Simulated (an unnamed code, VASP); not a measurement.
One calculation of Li4GaGe2, two programs

```
Ge Ga Li
1.0
     4.67922    0.00000    0.00000
    -2.33961    4.05233    0.00000
    -2.33961    1.35078    6.40629
Ge Ga Li
2 1 4
Cartesian
  0.0000 2.7016 1.4148
  -2.3396 4.0523 5.1209
  -2.3396 4.0523 2.3908
  2.3396 1.3508 3.2544
  2.3396 1.3508 0.6522
  2.3396 1.3508 6.3429
  0.0000 2.7016 3.9911
```

Alike in both runs: task single point; functional PBE; k mesh 8 × 8 × 8; occupations gaussian, width 0.2982 eV; no spin polarisation.

|  | VASP | unnamed code |
| --- | --- | --- |
| version | VASP 6.6.1 | unnamed code |
| potentials or method | VASP PAW PBE potentials, release 64 (Ge_d, Ga_d, Li_sv) | PAW plane waves |
| plane-wave cutoff (eV) | 520 | 420 |
| valence electrons in the cell | 53 | 53 |

VASP gave:

- rms of the force components (eV/Å): 0.362

**Question.** What did the unnamed code give for the same quantities?

**Answer.** rms of the force components (eV/Å): 0.361.

Atom by atom the forces differ by 0.001 eV/Å (rms over components). The unnamed code's warnings: structure snapped to symmetry.

Noted on VASP's run: the cutoff is under 1.25 times that of the potentials, so the pressure is a little rough.
